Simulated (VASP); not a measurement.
# CdH2O2 (P-3m1) in VASP: notebook

The runs below take CdH2O2 through single point, with PBEsol.

Program: VASP 6.6.1. These are calculated values, not measurements. Logs are shortened: lines on timing, memory, paths and dates and some standing lists are left out, and cuts for length are marked.

**1. The cell of the first run**

Symmetry: P-3m1, No. 164, trigonal system. The conventional cell has a = 3.711 Å, b = 3.711 Å, c = 4.166 Å, α = 90.00°, β = 90.00°, γ = 120.00°. Within 3.2 Å of Cd (site symmetry -3m) lie 6 O at 2.37 Å and 12 H at 2.84 to 3.14 Å. Within 1.2 Å of H (site symmetry 3m) lie 1 O at 0.87 Å. Within 1.2 Å of O (site symmetry 3m) lie 1 H at 0.87 Å.

**2. Single point, PBEsol**

File INCAR:

```
  PREC = Accurate
  ENCUT = 520
  EDIFF = 1E-7
  ISMEAR = 0
  SIGMA = 0.05
  LREAL = F
  LASPH = T
  NELM = 80
  ALGO = Normal
  ISIF = 2
  LWAVE = F
  LCHARG = F
  GGA = PS
  NBANDS = 21
```

File KPOINTS:

```
Automatic mesh
0
Gamma
  12 12 8
```

File POSCAR:

```
CdH2O2
1.0
    3.7112254235      0.0000000000      0.0000000000
   -1.8556127118      3.2140154960      0.0000000000
    0.0000000000      0.0000000000      4.1662247731
Cd H O
1 2 2
Direct
    0.0000000000      0.0000000000      0.0000000000
    0.6666666667      0.3333333333      0.5509607200
    0.3333333333      0.6666666667      0.4490392800
    0.6666666667      0.3333333333      0.7593720000
    0.3333333333      0.6666666667      0.2406280000
```

Potentials or basis: VASP PAW PBE potentials, release 64 (Cd, H, O).

The run is started by

```console
$ cat potpaw_PBE.64/Cd/POTCAR potpaw_PBE.64/H/POTCAR potpaw_PBE.64/O/POTCAR > POTCAR
$ mpirun -np 1 vasp_std > vasp.out
```

OUTCAR:

```text
PREC = Accurate
   ENCUT = 520
   EDIFF = 1E-7
   ISMEAR = 0
   LREAL = F
   LASPH = T
   NELM = 80
   ISIF = 2
   GGA = PS

 ion  position               nearest neighbor table
   1  0.000  0.000  0.000-   4 2.37   5 2.37   4 2.37   5 2.37   4 2.37   5 2.37
   2  0.667  0.333  0.551-   4 0.87
   3  0.333  0.667  0.449-   5 0.87
   4  0.667  0.333  0.759-   2 0.87   1 2.37   1 2.37   1 2.37
   5  0.333  0.667  0.241-   3 0.87   1 2.37   1 2.37   1 2.37

  LATTYP: Found a hexagonal cell.
 ALAT       =     3.7112254235
 C/A-ratio  =     1.1226008387

  Lattice vectors:

 A1 = (   3.7112254235,   0.0000000000,   0.0000000000)
 A2 = (  -1.8556127118,   3.2140154960,   0.0000000000)
 A3 = (   0.0000000000,   0.0000000000,   4.1662247731)

Analysis of symmetry for initial positions (statically):
=====================================================================
 Subroutine PRICEL returns:
 Original cell was already a primitive cell.

 Routine SETGRP: Setting up the symmetry group for a
 hexagonal supercell.

 Subroutine GETGRP returns: Found 12 space group operations
 (whereof 12 operations were pure point group operations)
 out of a pool of 24 trial point group operations.

The static configuration has the point symmetry D_3d.

Analysis of symmetry for dynamics (positions and initial velocities):
=====================================================================
 Subroutine PRICEL returns:
 Original cell was already a primitive cell.

 Routine SETGRP: Setting up the symmetry group for a
 hexagonal supercell.

 Subroutine GETGRP returns: Found 12 space group operations
 (whereof 12 operations were pure point group operations)
 out of a pool of 24 trial point group operations.

The dynamic configuration has the point symmetry D_3d.

 Subroutine INISYM returns: Found 12 space group operations
 (whereof 12 operations are pure point group operations),
 and found     1 'primitive' translations

----------------------------------------------------------------------------------------

                                     Primitive cell

  volume of cell :      49.6945

  direct lattice vectors                    reciprocal lattice vectors
     3.711225424  0.000000000  0.000000000     0.269452778  0.155568634  0.000000000
    -1.855612712  3.214015496  0.000000000     0.000000000  0.311137268  0.000000000
     0.000000000  0.000000000  4.166224773     0.000000000  0.000000000  0.240025456

  length of vectors
     3.711225424  3.711225424  4.166224773     0.311137268  0.311137268  0.240025456

  position of ions in fractional coordinates (direct lattice)
     0.000000000  0.000000000  0.000000000
     0.666666667  0.333333333  0.550960720
     0.333333333  0.666666667  0.449039280
     0.666666667  0.333333333  0.759372000
     0.333333333  0.666666667  0.240628000

  ion indices of the primitive-cell ions
   primitive index   ion index
                 1           1
                 2           2
                 3           3
                 4           4
                 5           5

----------------------------------------------------------------------------------------

 KPOINTS: Automatic mesh

Automatic generation of k-mesh.
 Grid dimensions read from file:
 generate k-points for:   12   12    8

 Generating k-lattice:

  Cartesian coordinates                     Fractional coordinates (reciprocal lattice)
     0.022454398  0.012964053  0.000000000     0.083333333  0.000000000  0.000000000
     0.000000000  0.025928106  0.000000000     0.000000000  0.083333333  0.000000000
     0.000000000  0.000000000  0.030003182     0.000000000  0.000000000  0.125000000

  Length of vectors
     0.025928106  0.025928106  0.030003182

  Shift w.r.t. Gamma in fractional coordinates (k-lattice)
     0.000000000  0.000000000  0.000000000

 Subroutine IBZKPT returns following result:
 ===========================================

 Found    131 irreducible k-points:

 Following reciprocal coordinates:
            Coordinates               Weight
  0.000000  0.000000  0.000000      1.000000
  0.083333  0.000000  0.000000      6.000000
  0.166667  0.000000  0.000000      6.000000
  0.250000  0.000000  0.000000      6.000000
  0.333333  0.000000  0.000000      6.000000
  0.416667  0.000000  0.000000      6.000000
[... 16 lines left out ...]
  0.166667  0.000000  0.125000      6.000000
  0.000000  0.166667  0.125000      6.000000
 [... further k-points ...]
   k-points           NKPTS =    131   k-points in BZ     NKDIM =    131   number of bands    NBANDS=     21
   number of dos      NEDOS =    301   number of ions     NIONS =      5
   total plane-waves  NPLWV =  25088
   dimension x,y,z NGX =    28 NGY =   28 NGZ =   32
   dimension x,y,z NGXF=    56 NGYF=   56 NGZF=   64
   ions per type =               1   2   2
   NGX,Y,Z   is equivalent  to a cutoff of  12.54, 12.54, 12.77 a.u.
   NGXF,Y,Z  is equivalent  to a cutoff of  25.09, 25.09, 25.54 a.u.
 SYSTEM =  unknown system
[... 23 lines left out ...]
   EFERMI =   0.00;   METHOD = LEGACY
   ISMEAR =     0;   SIGMA  =   0.05  broadening in eV -4-tet -1-fermi 0-gaus
   EFERMI_NEDOS =   21; number of points for ismear=-14 and -15
   IALGO  =     38    algorithm
   IMIX   =      4    mixing-type and parameters
     AMIX     =   0.40;   BMIX     =  1.00
     AMIX_MAG =   1.60;   BMIX_MAG =  1.00
  volume/ion in A,a.u.               =       9.94        67.07
  Fermi-wavevector in a.u.,A,eV,Ry     =   1.319157  2.492846 23.676535  1.740176
  Thomas-Fermi vector in A             =   2.449076
   LORBIT       =      0    0 simple, 1 ext, 2 COOP (PROOUT), +10 PAW based schemes
   GGA     = PS    functional components
   LHFCALC =     F    Hartree Fock is set to
   AEXX    =    0.0000 exact exchange contribution
   IVDW    =     0    specifies the selected vdW correction
   LEPSILON=     F    determine dielectric tensor
   LRPA    =     F    only Hartree local field effects (RPA)
 non-spin polarized calculation
 Gauss-broadening in eV      SIGMA  =   0.05
  energy-cutoff  :      520.00
  volume of cell :       49.69
 maximum number of plane-waves:      1358
   NGX = 13   NGY = 13   NGZ = 15

 number of electron      25.9999991 magnetization

 Free energy of the ion-electron system (eV)
  ---------------------------------------------------
  ext. energy  EPLUGINS =         0.00000000
  ---------------------------------------------------
  free energy    TOTEN  =       -22.55328009 eV

  energy without entropy =      -22.55328009  energy(sigma->0) =      -22.55328009

 E-fermi :   0.0822     XC(G=0): -10.1956

 val. band max:       -0.1798130698   @ k =   0.5000   0.0000   0.0000
 cond. band min:       1.3271412943   @ k =   0.0000   0.0000   0.0000
 fundamental gap:      1.5069543641
 Fermi energy:         0.0821823111

 k-point     1 :       0.0000    0.0000    0.0000
  band No.  band energies     occupation
      1     -19.2476      2.00000
      2     -18.1816      2.00000
      3      -7.5714      2.00000
      4      -6.6191      2.00000
      5      -6.6191      2.00000
      6      -5.9883      2.00000
[... 13 lines left out ...]
     20      15.3378      0.00000
     21      16.5052      0.00000

 k-point     2 :       0.0833    0.0000    0.0000
  band No.  band energies     occupation
      1     -19.2254      2.00000
      2     -18.1968      2.00000
      3      -7.5180      2.00000
      4      -6.6197      2.00000
      5      -6.5934      2.00000
      6      -6.0026      2.00000
[... 13 lines left out ...]
     20      14.4671      0.00000
     21      16.4914      0.00000

 k-point     3 :       0.1667    0.0000    0.0000
  band No.  band energies     occupation
      1     -19.1612      2.00000
      2     -18.2400      2.00000
      3      -7.3680      2.00000
      4      -6.6204      2.00000
      5      -6.5250      2.00000
      6      -6.0459      2.00000
[... 13 lines left out ...]
     20      15.2456      0.00000
     21      16.1320      0.00000
[... 457 lines left out ...]
 k-point    23 :       0.1667    0.0000    0.1250
  band No.  band energies     occupation
      1     -19.1302      2.00000
      2     -18.2710      2.00000
      3      -7.3425      2.00000
      4      -6.6476      2.00000
      5      -6.5111      2.00000
      6      -6.0431      2.00000
[... 13 lines left out ...]
     20      15.4658      0.00000
     21      15.6872      0.00000

 k-point    24 :       0.0000    0.1667    0.1250
  band No.  band energies     occupation
      1     -19.1332      2.00000
      2     -18.2668      2.00000
      3      -7.3746      2.00000
      4      -6.6256      2.00000
      5      -6.5379      2.00000
      6      -6.0563      2.00000
[... 13 lines left out ...]
     20      15.5218      0.00000
     21      16.0167      0.00000

 [... further k-points ...]

------------------------ aborting loop because EDIFF is reached ----------------------------------------

  FORCE on cell =-STRESS in cart. coord.  units (eV):
  Direction    XX          YY          ZZ          XY          YZ          ZX
  --------------------------------------------------------------------------------------
  -------------------------------------------------------------------------------------
  Total       -2.3353138     -2.3353138     14.3428394      0.0000000      0.0000000      0.0000000
  in kB      -75.2918264    -75.2918264    462.4211813      0.0000000      0.0000000      0.0000000
  external PRESSURE =     103.9458428 kB  Pullay stress =       0.0000000 kB

 VOLUME and BASIS-vectors are now :
 -----------------------------------------------------------------------------
  energy-cutoff  :      520.00
  volume of cell :       49.69
      direct lattice vectors                 reciprocal lattice vectors
     3.711225424  0.000000000  0.000000000     0.269452778  0.155568634  0.000000000
    -1.855612712  3.214015496  0.000000000     0.000000000  0.311137268  0.000000000
     0.000000000  0.000000000  4.166224773     0.000000000  0.000000000  0.240025456

 POSITION                                       TOTAL-FORCE (eV/Angst)
 -----------------------------------------------------------------------------------
      0.00000      0.00000      0.00000         0.000000      0.000000      0.000000
      1.85561      1.07134      2.29543         0.000000      0.000000     -8.000920
     -0.00000      2.14268      1.87080         0.000000     -0.000000      8.000920
      1.85561      1.07134      3.16371        -0.000000      0.000000      8.065443
     -0.00000      2.14268      1.00251        -0.000000     -0.000000     -8.065443
 -----------------------------------------------------------------------------------
    total drift:                                0.000000     -0.000000      0.000000

  FREE ENERGIE OF THE ION-ELECTRON SYSTEM (eV)
  ---------------------------------------------------
  free  energy   TOTEN  =       -22.5532800900 eV

  energy  without entropy=      -22.5532800900  energy(sigma->0) =      -22.55328009
```

Wall time 50 s (1 thread of Intel Xeon 6975P-C (Granite Rapids), shared host); peak memory 0.26 GiB.

Results:

- Free energy: -22.5533 eV
- Pressure: 10.4 GPa
- Largest force: 8.065 eV/Å
- Band gap on the k mesh: 1.51 eV (least direct gap 2.15 eV)

Forces on the atoms (eV/Å):
```
Cd   0.000  0.000  0.000
H    0.000  0.000 -8.001
H    0.000  0.000  8.001
O    0.000  0.000  8.065
O    0.000  0.000 -8.065
```

Stress tensor (GPa, compression positive):
```
-7.53  0.00  0.00
 0.00 -7.53  0.00
 0.00  0.00 46.24
```

Caveat: the stress differs along the axes, from -8 to 46 GPa; the PAW data sets were made with another functional, which shifts forces and pressure a little. A k mesh can miss the band edges.

**3. Single point, PBEsol**

File INCAR:

```
SYSTEM = CdH2O2
PREC     = Accurate       ! precision mode
ENCUT    = 520            ! plane-wave cutoff, eV
EDIFF    = 1E-7           ! SCF threshold, eV
ISMEAR   = 0              ! smearing method
SIGMA    = 0.05           ! smearing width, eV
LREAL    = .FALSE.        ! projectors in reciprocal space
LASPH    = .TRUE.         ! aspherical terms in the spheres
NELM     = 100            ! most SCF steps
ALGO     = Normal         ! electronic algorithm
ISIF     = 2              ! what is computed and relaxed
LWAVE    = .FALSE.        ! write WAVECAR
LCHARG   = .FALSE.        ! write CHGCAR
GGA      = PS             ! functional
NBANDS   = 21             ! bands
```

File KPOINTS:

```
regular mesh
0
G
  12 12 8
  0 0 0
```

Changes to POSCAR since step 2:

```diff
@@ -2,5 +2,5 @@
 1.0
-    3.7112254235      0.0000000000      0.0000000000
-   -1.8556127118      3.2140154960      0.0000000000
-    0.0000000000      0.0000000000      4.1662247731
+    3.3082365933      0.0000000000      0.0000000000
+   -1.6541182966      2.8650169315      0.0000000000
+    0.0000000000      0.0000000000      5.2430529519
 Cd H O
```

Potentials or basis: VASP PAW PBE potentials, release 64 (Cd, H, O).

The run is started by

```console
$ cat potpaw_PBE.64/Cd/POTCAR potpaw_PBE.64/H/POTCAR potpaw_PBE.64/O/POTCAR > POTCAR
$ mpirun -np 1 vasp_std > vasp.out
```

It took 59 s on 1 thread of Intel Xeon 6975P-C (Granite Rapids), shared host; peak memory 0.27 GiB.

Results (log left out):

```yaml
Free_energy: -22.7885 eV
Pressure: -6.4 GPa
Largest_force: 3.420 eV/Å
Band_gap_on_the_k_mesh: 1.13 eV (least direct gap 1.28 eV)
```

Forces in eV/Å, atoms in the order of the input:
```
Cd   0.000  0.000  0.000
H    0.000  0.000  3.420
H    0.000  0.000 -3.420
O    0.000  0.000 -3.192
O    0.000  0.000  3.192
```

Stress tensor (GPa, compression positive):
```
  6.04   0.00   0.00
  0.00   6.04   0.00
  0.00   0.00 -31.16
```

Levels at points of the mesh, in eV from the valence-band top:
| k point | band 9 | band 10 | band 11 | band 12 | band 13 | band 14 | band 15 | band 16 | band 17 | band 18 |
| --- | --- | --- | --- | --- | --- | --- | --- | --- | --- | --- |
| (0.00, 0.00, 0.00) | -4.04 | -0.94 | -0.94 | -0.15 | -0.15 | 1.13 | 6.32 | 7.96 | 12.86 | 13.84 |
| (0.50, 0.00, 0.00) | -3.43 | -2.92 | -2.77 | -1.87 | -0.05 | 5.45 | 6.90 | 7.65 | 9.80 | 10.12 |
| (0.00, 0.00, 0.50) | -4.82 | -1.07 | -1.07 | 0.00 | 0.00 | 3.79 | 4.09 | 9.03 | 9.46 | 14.23 |
| (0.50, 0.00, 0.50) | -4.05 | -2.69 | -2.05 | -1.61 | -0.34 | 5.37 | 6.01 | 8.36 | 8.86 | 9.81 |

Caveat: the stress differs along the axes, from -31 to 6 GPa; the PAW data sets were made with another functional, which shifts forces and pressure a little. A k mesh can miss the band edges.

**4. Single point, PBEsol**

File INCAR:

```
SYSTEM = CdH2O2
ALGO = Normal
EDIFF = 1E-7
ENCUT = 520
GGA = PS
ISIF = 2
ISMEAR = 0
LASPH = .TRUE.
LCHARG = .FALSE.
LREAL = .FALSE.
LWAVE = .FALSE.
NBANDS = 21
NELM = 80
PREC = Accurate
SIGMA = 0.05
```

File KPOINTS:

```
k-points
0
G
  12 12 8
  0 0 0
```

Changes to POSCAR since step 3:

```diff
@@ -2,5 +2,5 @@
 1.0
-    3.3082365933      0.0000000000      0.0000000000
-   -1.6541182966      2.8650169315      0.0000000000
-    0.0000000000      0.0000000000      5.2430529519
+    3.6146065737      0.0000000000      0.0000000000
+   -1.8073032868      3.1303411175      0.0000000000
+    0.0000000000      0.0000000000      4.3919288724
 Cd H O
```

The run is started by

```console
$ cat potpaw_PBE.64/Cd/POTCAR potpaw_PBE.64/H/POTCAR potpaw_PBE.64/O/POTCAR > POTCAR
$ mpirun -np 1 vasp_std > vasp.out
```

It took 63 s on 1 thread of Intel Xeon 6975P-C (Granite Rapids), shared host; peak memory 0.26 GiB.

It converged, with:

| Item | Value |
| --- | --- |
| Free energy | -23.2105 eV |
| Pressure | 4.8 GPa |
| Largest force | 3.911 eV/Å |
| Band gap on the k mesh | 1.60 eV (least direct gap 2.09 eV) |

Forces on the atoms (eV/Å):
```
Cd   0.000  0.000  0.000
H    0.000  0.000 -3.839
H    0.000  0.000  3.839
O    0.000  0.000  3.911
O    0.000  0.000 -3.911
```

Stress tensor (GPa, compression positive):
```
-4.32  0.00  0.00
 0.00 -4.32  0.00
 0.00  0.00 23.00
```

Levels at points of the mesh, in eV from the valence-band top:
```
           k point  band 11  band 12  band 13  band 14  band 15  band 16
(0.00, 0.00, 0.00)    -1.07    -0.49    -0.49     1.60     6.20    10.84
(0.50, 0.00, 0.00)    -2.36    -2.26     0.00     6.06     6.59     9.07
(0.00, 0.00, 0.50)    -1.37    -0.14    -0.14     4.13     4.36    12.01
(0.50, 0.00, 0.50)    -2.07    -1.79    -0.59     5.89     6.77     9.30
```

Caveat: the stress differs along the axes, from -4 to 23 GPa; the PAW data sets were made with another functional, which shifts forces and pressure a little. A k mesh can miss the band edges.

**5. Single point, PBEsol**

File INCAR:

```
  ALGO = Normal
  EDIFF = 1E-6
  ENCUT = 520
  GGA = PS
  ISIF = 2
  ISMEAR = 0
  LASPH = True
  LCHARG = True
  LELF = True
  LREAL = False
  LVHAR = True
  LWAVE = False
  NBANDS = 21
  NELM = 60
  PREC = Accurate
  SIGMA = 0.05
```

File KPOINTS:

```
k-points
0
Gamma
  12 12 8
```

Changes to POSCAR since step 4:

```diff
@@ -2,5 +2,5 @@
 1.0
-    3.6146065737      0.0000000000      0.0000000000
-   -1.8073032868      3.1303411175      0.0000000000
-    0.0000000000      0.0000000000      4.3919288724
+    3.4055930286      0.0000000000      0.0000000000
+   -1.7027965143      2.9493300777      0.0000000000
+    0.0000000000      0.0000000000      4.9475691167
 Cd H O
```

The run is started by

```console
$ cat potpaw_PBE.64/Cd/POTCAR potpaw_PBE.64/H/POTCAR potpaw_PBE.64/O/POTCAR > POTCAR
$ mpirun -np 1 vasp_std > vasp.out
```

Wall time 66 s (1 thread of Intel Xeon 6975P-C (Granite Rapids), shared host); peak memory 0.27 GiB.

The run converged. Its results:

```yaml
Free_energy: -23.3036 eV
Pressure: -3.6 GPa
Largest_force: 1.915 eV/Å
Band_gap_on_the_k_mesh: 1.46 eV (least direct gap 1.67 eV)
```

Forces on the atoms (eV/Å):
```
Cd   0.000  0.000  0.000
H    0.000  0.000  1.915
H    0.000  0.000 -1.915
O    0.000  0.000 -1.779
O    0.000  0.000  1.779
```

Stress tensor (GPa, compression positive):
```
  2.89   0.00   0.00
  0.00   2.89   0.00
  0.00   0.00 -16.68
```

Levels at points of the mesh, in eV from the valence-band top:
| k point | band 11 | band 12 | band 13 | band 14 | band 15 | band 16 |
| --- | --- | --- | --- | --- | --- | --- |
| (0.00, 0.00, 0.00) | -1.00 | -0.21 | -0.21 | 1.46 | 6.17 | 8.96 |
| (0.50, 0.00, 0.00) | -2.70 | -2.03 | 0.00 | 6.00 | 6.81 | 8.27 |
| (0.00, 0.00, 0.50) | -1.18 | 0.00 | 0.00 | 4.10 | 4.29 | 9.95 |
| (0.50, 0.00, 0.50) | -2.02 | -1.68 | -0.38 | 5.79 | 6.70 | 8.69 |

Caveat: the stress differs along the axes, from -17 to 3 GPa; the PAW data sets were made with another functional, which shifts forces and pressure a little. A k mesh can miss the band edges.

**6. The runs side by side**

```tsv
cell	gap on the mesh (eV)	pressure (GPa)	largest force (eV/Å)
a = 3.711, b = 3.711, c = 4.166 Å, angles 90.0, 90.0, 120.0°, 5 atoms	1.51	10.4	8.07
a = 3.308, b = 3.308, c = 5.243 Å, angles 90.0, 90.0, 120.0°, 5 atoms	1.13	-6.4	3.42
a = 3.615, b = 3.615, c = 4.392 Å, angles 90.0, 90.0, 120.0°, 5 atoms	1.60	4.8	3.91
a = 3.406, b = 3.406, c = 4.948 Å, angles 90.0, 90.0, 120.0°, 5 atoms	1.46	-3.6	1.91
```

Alike in all rows: task single point; level PBEsol; potentials or basis VASP PAW PBE potentials, release 64 (Cd, H, O); no spin polarisation; k mesh 12 × 12 × 8; cutoff (eV) 520; smearing gaussian 0.05 eV.

Caveats: the PAW data sets were made with another functional, which shifts forces and pressure a little; the stress differs along the axes, from -8 to 46 GPa (at least some runs); the stress differs along the axes, from -31 to 6 GPa (at least some runs); the stress differs along the axes, from -4 to 23 GPa (at least some runs); the stress differs along the axes, from -17 to 3 GPa (at least some runs).

Total energies depend on the potentials used, so only differences within one code and one set of settings carry meaning.
